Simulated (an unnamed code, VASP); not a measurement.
# MoS2: VASP beside the unnamed code

```xyz
6
Lattice="3.1493 0.0000 0.0000 -1.5746 2.7274 0.0000 0.0000 0.0000 12.0891" Properties=species:S:1:pos:R:3 pbc="T T T"
Mo    0.0000    1.8182    3.0223
Mo    1.5746    0.9091    9.0668
S     0.0000    1.8182    7.5010
S     1.5746    0.9091    1.4564
S     0.0000    1.8182   10.6326
S     1.5746    0.9091    4.5881
```

Alike in both runs: task single point; functional PBE; dispersion D3(BJ); k mesh 15 × 15 × 4; occupations gaussian, width 0.02 eV; no spin polarisation.

|  | VASP | unnamed code |
| --- | --- | --- |
| version | VASP 6.6.1 | unnamed code |
| potentials or method | VASP PAW PBE potentials, release 64 (Mo_sv, S) | scalar-relativistic, plane waves, PAW |
| plane-wave cutoff (eV) | 500 | 420 |
| valence electrons in the cell | 52 | 52 |

|  | VASP | unnamed code | unnamed code less VASP |
| --- | --- | --- | --- |
| gap on the k mesh at the Fermi level (eV) | 0.83 | 0.81 | -0.016 |
| least direct gap on the mesh (eV) | 1.70 | 1.70 | -0.004 |
| pressure (GPa) | -0.1 | 0.0 | +0.15 |
| rms of the force components (eV/Å) | 0.006 | 0.000 | -0.0063 |

Atom by atom the forces differ by 0.006 eV/Å (rms over components).

Run times:

- unnamed code: 3.2 s of wall time on 4 threads of an AMD EPYC 9R45 (Zen 5), started by `dft run input.yaml --threads 4 --pin off --max-ram 10240MiB --backend cpu --events-out ev --progress --plain --runs-dir out`.

Each run was timed once on a host shared with other jobs, which can slow it. A run may also have computed things that aren't shown. The unnamed code was a development build.
